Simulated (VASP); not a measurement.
# NiSb (P6_3/mmc) in VASP: a series of runs

The runs below take NiSb through single point, relaxation of cell and atoms, with PBE.

Program: VASP 6.6.1. These are calculated values, not measurements. Logs are shortened: lines on timing, memory, paths and dates and some standing lists are left out, and cuts for length are marked.

### 1 The cell of the first run

It takes space group P6_3/mmc (No. 194, hexagonal). Conventional cell: a = 3.976 Å, b = 3.976 Å, c = 5.157 Å, α = 90.00°, β = 90.00°, γ = 120.00°. Ni (site symmetry -3m) has 2 Ni at 2.58 Å and 6 Sb at 2.63 Å within 3.4 Å. Within 3.5 Å of Sb (site symmetry -6m2) lie 6 Ni at 2.63 Å and 6 Sb at 3.45 Å.

### 2 Single point, PBE

The input, INCAR:

```
ALGO = Normal
EDIFF = 1E-6
ENCUT = 520
GGA = PE
ISIF = 2
ISMEAR = 0
LASPH = True
LCHARG = False
LREAL = False
LWAVE = False
NBANDS = 23
NELM = 100
PREC = Accurate
SIGMA = 0.1
```

The input, KPOINTS:

```
k-points
0
Gamma
  12 12 10
```

The input, POSCAR:

```
NiSb
1.0
    3.9760303023      0.0000000000      0.0000000000
   -1.9880151512      3.4433432480      0.0000000000
    0.0000000000      0.0000000000      5.1570444306
Ni Sb
2 2
Direct
    0.0000000000      0.0000000000      0.0000000000
    0.0000000000      0.0000000000      0.5000000000
    0.3333333333      0.6666666667      0.2500000000
    0.6666666667      0.3333333333      0.7500000000
```

Potentials or basis: VASP PAW PBE potentials, release 64 (Ni, Sb).

Run with:

```sh
cat potpaw_PBE.64/Ni/POTCAR potpaw_PBE.64/Sb/POTCAR > POTCAR
mpirun -np 1 vasp_std > vasp.out
```

OUTCAR:

```text
EDIFF = 1E-6
   ENCUT = 520
   GGA = PE
   ISIF = 2
   ISMEAR = 0
   LASPH = True
   LREAL = False
   NELM = 100
   PREC = Accurate

 ion  position               nearest neighbor table
   1  0.000  0.000  0.000-   2 2.58   2 2.58   4 2.63   3 2.63   4 2.63   3 2.63   4 2.63   3 2.63

   2  0.000  0.000  0.500-   1 2.58   1 2.58   4 2.63   3 2.63   4 2.63   3 2.63   4 2.63   3 2.63

   3  0.333  0.667  0.250-   1 2.63   2 2.63   1 2.63   2 2.63   1 2.63   2 2.63   4 3.45   4 3.45
                             4 3.45   4 3.45   4 3.45   4 3.45
   4  0.667  0.333  0.750-   1 2.63   2 2.63   1 2.63   2 2.63   1 2.63   2 2.63   3 3.45   3 3.45
                             3 3.45   3 3.45   3 3.45   3 3.45

  LATTYP: Found a hexagonal cell.
 ALAT       =     3.9760303023
 C/A-ratio  =     1.2970334828

  Lattice vectors:

 A1 = (   3.9760303023,   0.0000000000,   0.0000000000)
 A2 = (  -1.9880151512,   3.4433432480,   0.0000000000)
 A3 = (   0.0000000000,   0.0000000000,   5.1570444306)

Analysis of symmetry for initial positions (statically):
=====================================================================
 Subroutine PRICEL returns:
 Original cell was already a primitive cell.

 Routine SETGRP: Setting up the symmetry group for a
 hexagonal supercell.

 Subroutine GETGRP returns: Found 24 space group operations
 (whereof 12 operations were pure point group operations)
 out of a pool of 24 trial point group operations.

The static configuration has the point symmetry D_3d.
 The point group associated with its full space group is D_6h.

Analysis of symmetry for dynamics (positions and initial velocities):
=====================================================================
 Subroutine PRICEL returns:
 Original cell was already a primitive cell.

 Routine SETGRP: Setting up the symmetry group for a
 hexagonal supercell.

 Subroutine GETGRP returns: Found 24 space group operations
 (whereof 12 operations were pure point group operations)
 out of a pool of 24 trial point group operations.

The dynamic configuration has the point symmetry D_3d.
 The point group associated with its full space group is D_6h.

 Subroutine INISYM returns: Found 24 space group operations
 (whereof 12 operations are pure point group operations),
 and found     1 'primitive' translations

----------------------------------------------------------------------------------------

                                     Primitive cell

  volume of cell :      70.6043

  direct lattice vectors                    reciprocal lattice vectors
     3.976030302  0.000000000  0.000000000     0.251507138  0.145207714  0.000000000
    -1.988015151  3.443343248  0.000000000     0.000000000  0.290415427  0.000000000
     0.000000000  0.000000000  5.157044431     0.000000000  0.000000000  0.193909518

  length of vectors
     3.976030302  3.976030302  5.157044431     0.290415427  0.290415427  0.193909518

  position of ions in fractional coordinates (direct lattice)
     0.000000000  0.000000000  0.000000000
     0.000000000  0.000000000  0.500000000
     0.333333333  0.666666667  0.250000000
     0.666666667  0.333333333  0.750000000

  ion indices of the primitive-cell ions
   primitive index   ion index
                 1           1
                 2           2
                 3           3
                 4           4

----------------------------------------------------------------------------------------

 KPOINTS: k-points

Automatic generation of k-mesh.
 Grid dimensions read from file:
 generate k-points for:   12   12   10

 Generating k-lattice:

  Cartesian coordinates                     Fractional coordinates (reciprocal lattice)
     0.020958928  0.012100643  0.000000000     0.083333333  0.000000000  0.000000000
     0.000000000  0.024201286  0.000000000     0.000000000  0.083333333  0.000000000
     0.000000000  0.000000000  0.019390952     0.000000000  0.000000000  0.100000000

  Length of vectors
     0.024201286  0.024201286  0.019390952

  Shift w.r.t. Gamma in fractional coordinates (k-lattice)
     0.000000000  0.000000000  0.000000000

 Subroutine IBZKPT returns following result:
 ===========================================

 Found    114 irreducible k-points:

 Following reciprocal coordinates:
            Coordinates               Weight
  0.000000  0.000000  0.000000      1.000000
  0.083333 -0.000000  0.000000      6.000000
  0.166667 -0.000000  0.000000      6.000000
  0.250000  0.000000  0.000000      6.000000
  0.333333 -0.000000  0.000000      6.000000
  0.416667  0.000000  0.000000      6.000000
[... 16 lines left out ...]
  0.250000  0.000000  0.100000     12.000000
  0.333333 -0.000000  0.100000     12.000000
 [... further k-points ...]
   k-points           NKPTS =    114   k-points in BZ     NKDIM =    114   number of bands    NBANDS=     23
   number of dos      NEDOS =    301   number of ions     NIONS =      4
   total plane-waves  NPLWV =  36000
   dimension x,y,z NGX =    30 NGY =   30 NGZ =   40
   dimension x,y,z NGXF=    60 NGYF=   60 NGZF=   80
   ions per type =               2   2
   NGX,Y,Z   is equivalent  to a cutoff of  12.54, 12.54, 12.89 a.u.
   NGXF,Y,Z  is equivalent  to a cutoff of  25.09, 25.09, 25.79 a.u.
 SYSTEM =  unknown system
   PREC   = accura    normal or accurate (medium, high low for compatibility)
   ISTART =      0    job   : 0-new  1-cont  2-samecut
   ICHARG =      2    charge: 1-file 2-atom 10-const
   ISPIN  =      1    spin polarized calculation?
   LNONCOLLINEAR =      F non collinear calculations
   LSORBIT =      F    spin-orbit coupling
   LASPH  =      T    aspherical Exc in radial PAW
   ENCUT  =  520.0 eV  38.22 Ry    6.18 a.u.   7.39  7.39  9.59*2*pi/ulx,y,z
   NELM   =    100;   NELMIN=  2; NELMDL= -5     # of ELM steps
   EDIFF  = 0.1E-05   stopping-criterion for ELM
   LREAL  =      F    real-space projection
   EDIFFG = 0.1E-04   stopping-criterion for IOM
   NSW    =      0    number of steps for IOM
   IBRION =     -1    ionic relax: 0-MD 1-quasi-New 2-CG
   NFREE  =      0    steps in history (QN), initial steepest desc. (CG)
   ISIF   =      2    stress and relaxation
   ISYM   =      2    0-nonsym 1-usesym 2-fastsym
   POTIM  = 0.5000    time-step for ionic-motion
   TEBEG  =    0.0;   TEEND  =   0.0 temperature during run
   PSTRESS=    0.0 pullay stress
   NELECT =      30.0000    total number of electrons
   NUPDOWN=      -1.0000    fix difference up-down
   EMIN   =  10.00;   EMAX   =-10.00  energy-range for DOS
   EFERMI =   0.00;   METHOD = LEGACY
   ISMEAR =     0;   SIGMA  =   0.10  broadening in eV -4-tet -1-fermi 0-gaus
   EFERMI_NEDOS =   21; number of points for ismear=-14 and -15
   IALGO  =     38    algorithm
   IMIX   =      4    mixing-type and parameters
     AMIX     =   0.40;   BMIX     =  1.00
     AMIX_MAG =   1.60;   BMIX_MAG =  1.00
  volume/ion in A,a.u.               =      17.65       119.12
  Fermi-wavevector in a.u.,A,eV,Ry     =   1.230755  2.325790 20.609533  1.514758
  Thomas-Fermi vector in A             =   2.365591
   LORBIT       =      0    0 simple, 1 ext, 2 COOP (PROOUT), +10 PAW based schemes
   GGA     = PE    functional components
   LHFCALC =     F    Hartree Fock is set to
   AEXX    =    0.0000 exact exchange contribution
   IVDW    =     0    specifies the selected vdW correction
   LEPSILON=     F    determine dielectric tensor
   LRPA    =     F    only Hartree local field effects (RPA)
 non-spin polarized calculation
 Gauss-broadening in eV      SIGMA  =   0.10
  energy-cutoff  :      520.00
  volume of cell :       70.60
 maximum number of plane-waves:      1926
 NGX is ok and might be reduce to    30

 number of electron      30.0000012 magnetization

 Free energy of the ion-electron system (eV)
  ---------------------------------------------------
  ext. energy  EPLUGINS =         0.00000000
  ---------------------------------------------------
  free energy    TOTEN  =       -20.31390994 eV

  energy without entropy =      -20.30358643  energy(sigma->0) =      -20.30874819

 E-fermi :   9.5858     XC(G=0): -11.3749

 val. band max:        9.5668363252   @ k =   0.0833  -0.0000   0.0000
 cond. band min:       9.5931577231   @ k =   0.0000   0.0000   0.0000
 fundamental gap:      0.0263213979
 Fermi energy:         9.5858472574

 k-point     1 :       0.0000    0.0000    0.0000
  band No.  band energies     occupation
      1      -3.1363      2.00000
      2       1.2567      2.00000
      3       3.5630      2.00000
      4       5.8118      2.00000
      5       5.8118      2.00000
      6       6.5671      2.00000
[... 15 lines left out ...]
     22      15.9319      0.00000
     23      17.4347      0.00000

 k-point     2 :       0.0833   -0.0000    0.0000
  band No.  band energies     occupation
      1      -3.0519      2.00000
      2       1.2509      2.00000
      3       3.6584      2.00000
      4       5.7945      2.00000
      5       5.8296      2.00000
      6       6.5351      2.00000
[... 15 lines left out ...]
     22      16.0689      0.00000
     23      16.7738      0.00000

 k-point     3 :       0.1667   -0.0000    0.0000
  band No.  band energies     occupation
      1      -2.8009      2.00000
      2       1.2183      2.00000
      3       3.9413      2.00000
      4       5.6901      2.00000
      5       5.8819      2.00000
      6       6.3889      2.00000
[... 15 lines left out ...]
     22      16.3820      0.00000
     23      16.5212      0.00000
[... 495 lines left out ...]
 k-point    23 :       0.2500    0.0000    0.1000
  band No.  band energies     occupation
      1      -2.3391      2.00000
      2       0.9379      2.00000
      3       4.3696      2.00000
      4       5.4454      2.00000
      5       5.9898      2.00000
      6       6.2671      2.00000
[... 15 lines left out ...]
     22      16.2548      0.00000
     23      17.1123      0.00000

 k-point    24 :       0.3333   -0.0000    0.1000
  band No.  band energies     occupation
      1      -1.7947      2.00000
      2       0.7690      2.00000
      3       4.2528      2.00000
      4       5.2015      2.00000
      5       6.0811      2.00000
      6       6.3944      2.00000
[... 15 lines left out ...]
     22      16.3224      0.00000
     23      18.2380      0.00000

 [... further k-points ...]

------------------------ aborting loop because EDIFF is reached ----------------------------------------

  FORCE on cell =-STRESS in cart. coord.  units (eV):
  Direction    XX          YY          ZZ          XY          YZ          ZX
  --------------------------------------------------------------------------------------
  -------------------------------------------------------------------------------------
  Total       -0.1014506     -0.1014506     -0.0307714      0.0000000      0.0000000     -0.0000000
  in kB       -2.3021537     -2.3021537     -0.6982766      0.0000000      0.0000000     -0.0000000
  external PRESSURE =      -1.7675280 kB  Pullay stress =       0.0000000 kB

 VOLUME and BASIS-vectors are now :
 -----------------------------------------------------------------------------
  energy-cutoff  :      520.00
  volume of cell :       70.60
      direct lattice vectors                 reciprocal lattice vectors
     3.976030302  0.000000000  0.000000000     0.251507138  0.145207714  0.000000000
    -1.988015151  3.443343248  0.000000000     0.000000000  0.290415427  0.000000000
     0.000000000  0.000000000  5.157044431     0.000000000  0.000000000  0.193909518

 POSITION                                       TOTAL-FORCE (eV/Angst)
 -----------------------------------------------------------------------------------
      0.00000      0.00000      0.00000        -0.000000      0.000000     -0.000000
      0.00000      0.00000      2.57852        -0.000000      0.000000     -0.000000
     -0.00000      2.29556      1.28926         0.000000     -0.000000      0.000000
      1.98802      1.14778      3.86778         0.000000      0.000000      0.000000
 -----------------------------------------------------------------------------------
    total drift:                                0.000000      0.000000     -0.000000

  FREE ENERGIE OF THE ION-ELECTRON SYSTEM (eV)
  ---------------------------------------------------
  free  energy   TOTEN  =       -20.3139099417 eV

  energy  without entropy=      -20.3035864339  energy(sigma->0) =      -20.30874819
```

Wall time 3.8 min (1 thread of Intel Xeon Platinum 8259CL at 2.50GHz (Skylake/Cascade Lake), shared host); peak memory 0.3 GiB.

What came out:

```yaml
Free_energy: -20.3139 eV
Pressure: -0.2 GPa
Band_gap_on_the_k_mesh: zero (bands 15 and 16 overlap by 3.22 eV)
```

Stress tensor (GPa, compression positive):
```
-0.23  0.00  0.00
 0.00 -0.23  0.00
 0.00  0.00 -0.07
```

Caveat: spin-orbit coupling is left out, which moves the levels of the heavy elements. Spin polarisation is off, so any magnetic state and its effect on volume and gap are missing.

### 3 Relaxation of cell and atoms, PBE

This run uses another cell than the first one, of 17.28 Å³/atom.

The input, INCAR:

```
SYSTEM = NiSb
PREC = Accurate
ENCUT = 600
EDIFF = 1E-6
ISMEAR = 0
SIGMA = 0.1
LREAL = .False.
LASPH = .True.
NELM = 80
ALGO = Normal
ISIF = 3
LWAVE = .False.
LCHARG = .False.
GGA = PE
IBRION = 2
NSW = 100
EDIFFG = -0.01
```

The input, KPOINTS:

```
Automatic mesh
0
Gamma
  12 12 10
  0 0 0
```

The input, POSCAR:

```
NiSb
1.0
    3.9399999606      0.0000000000      0.0000000000
   -1.9699999803      3.4121400568      0.0000000000
    0.0000000000      0.0000000000      5.1400000000
Ni Sb
2 2
Direct
    0.0000000000      0.0000000000      0.0000000000
    0.0000000000      0.0000000000      0.5000000000
    0.3333333333      0.6666666667      0.2500000000
    0.6666666667      0.3333333333      0.7500000000
```

Potentials or basis: VASP PAW PBE potentials, release 64 (Ni, Sb).

Run with:

```sh
cat potpaw_PBE.64/Ni/POTCAR potpaw_PBE.64/Sb/POTCAR > POTCAR
mpirun -np 1 vasp_std > vasp.out
```

It took 17 min on 1 thread of Intel Xeon Platinum 8259CL at 2.50GHz (Skylake/Cascade Lake), shared host; peak memory 0.35 GiB.

Results (log left out):

```
Free energy                           : -20.3133 eV
Relaxed volume                        : 17.64 Å³/atom
Relaxed cell                          : a = 3.972 Å, b = 3.972 Å, c = 5.163 Å, α = 90.00°, β = 90.00°, γ = 120.00°
Space group after relaxing (to 0.1 Å) : P6_3/mmc (No. 194)
Energy gained by relaxing             : 2.5 meV/atom
Ionic steps                           : 14
Pressure after relaxing               : 0.0 GPa
Band gap on the k mesh                : zero (bands 15 and 16 overlap by 3.23 eV)
```

The path:
```
step  energy change (eV)  largest force (eV/Å)  pressure (GPa)  volume (Å³)
   1              0.0000                0.0000            2.43        69.10
   2             -0.0022                0.0000           -1.83        71.76
   3             -0.0100                0.0000            0.21        70.46
   4             -0.0099                0.0000           -0.09        70.60
   5             -0.0099                0.0000           -0.15        70.56
   6             -0.0100                0.0000           -0.11        70.51
   7             -0.0100                0.0000           -0.04        70.40
   8             -0.0099                0.0000            0.13        70.31
   9             -0.0100                0.0000            0.26        70.35
  10             -0.0100                0.0000            0.17        70.38
  11             -0.0100                0.0000            0.21        70.39
  12             -0.0100                0.0000            0.17        70.40
  13             -0.0100                0.0000            0.15        70.40
  14             -0.0100                0.0000           -0.03        70.55
```

Final structure:
```
Ni Sb
1.0
     3.97209    0.00000    0.00000
    -1.98604    3.43993    0.00000
     0.00000    0.00000    5.16347
Ni Sb
2 2
Cartesian
  0.0000 0.0000 0.0000
  0.0000 0.0000 2.5817
  0.0000 2.2933 1.2909
  1.9860 1.1466 3.8726
```

Levels at points of the mesh, in eV from the Fermi level:
```csv
k point,band 12,band 13,band 14,band 15,band 16,band 17,band 18,band 19
"(0.00, 0.00, 0.00)",-1.25,0.00,0.58,0.58,2.41,2.41,3.10,3.92
"(0.50, 0.00, 0.00)",-1.76,-1.51,-1.31,-1.24,-0.38,1.13,3.43,3.87
"(0.00, 0.00, 0.50)",-1.98,0.20,0.20,2.02,2.02,2.02,2.02,5.11
"(0.50, 0.00, 0.50)",-1.82,-1.71,-1.71,0.22,0.22,1.62,1.62,5.13
```

Caveat: spin-orbit coupling is left out, which moves the levels of the heavy elements.

### 4 Single point, PBE, collinear spin, ferromagnetic start

This run uses another cell than the first one, of 17.28 Å³/atom.

The input, INCAR:

```
SYSTEM = NiSb
ALGO     = Normal         ! electronic algorithm
EDIFF    = 1E-6           ! SCF threshold, eV
ENCUT    = 600            ! plane-wave cutoff, eV
GGA      = PE             ! functional
GGA_COMPAT= .FALSE.      
ISIF     = 2              ! what is computed and relaxed
ISMEAR   = 0              ! smearing method
ISPIN    = 2              ! spin polarisation
LASPH    = .TRUE.         ! aspherical terms in the spheres
LCHARG   = .FALSE.        ! write CHGCAR
LMAXMIX  = 4              ! l up to which the mixer works
LORBIT   = 11             ! projections on sites
LREAL    = .FALSE.        ! projectors in reciprocal space
LWAVE    = .FALSE.        ! write WAVECAR
MAGMOM   = 2 2 0 0        ! initial moments
NBANDS   = 27             ! bands
NELM     = 200            ! most SCF steps
PREC     = Accurate       ! precision mode
SIGMA    = 0.1            ! smearing width, eV
```

The input, KPOINTS:

```
k-points
0
G
  6 6 4
  0 0 0
```

POSCAR is that of step 3.

Run with:

```sh
cat potpaw_PBE.64/Ni/POTCAR potpaw_PBE.64/Sb/POTCAR > POTCAR
mpirun -np 1 vasp_std > vasp.out
```

Run time: 68 s. Hardware: 1 thread of Intel Xeon (Emerald Rapids), shared host; peak memory 0.27 GiB.

The run converged. Its results:

```
Free energy                                           : -20.2807 eV
Pressure                                              : 2.5 GPa
Band gap on the k mesh                                : zero (filled and empty bands overlap)
Net moment                                            : 0.00 μB per cell
Valence electrons inside the program's atomic spheres : Ni 9.38; Sb 2.42
```

Stress tensor (GPa, compression positive):
```
2.40 0.00 0.00
0.00 2.40 0.00
0.00 0.00 2.82
```

Levels at points of the mesh, in eV from the Fermi level:
Spin up:
```
           k point  band 13  band 14  band 15  band 16  band 17  band 18
(0.00, 0.00, 0.00)    -0.09     0.53     0.53     2.40     2.40     3.08
(0.50, 0.00, 0.00)    -1.64    -1.45    -1.37    -0.43     1.07     3.37
(0.00, 0.00, 0.50)     0.18     0.18     2.00     2.00     2.00     2.00
(0.50, 0.00, 0.50)    -1.85    -1.85     0.14     0.14     1.61     1.61
```
Spin down:
```tsv
k point	band 13	band 14	band 15	band 16	band 17	band 18
(0.00, 0.00, 0.00)	-0.09	0.53	0.53	2.40	2.40	3.08
(0.50, 0.00, 0.00)	-1.64	-1.45	-1.37	-0.43	1.07	3.37
(0.00, 0.00, 0.50)	0.18	0.18	2.00	2.00	2.00	2.00
(0.50, 0.00, 0.50)	-1.85	-1.85	0.14	0.14	1.61	1.61
```

Caveat: the moments typed at the start vanished in this run; spin-orbit coupling is left out, which moves the levels of the heavy elements.

The gap in the log of VASP goes by the Fermi energy; the results here count the filled bands.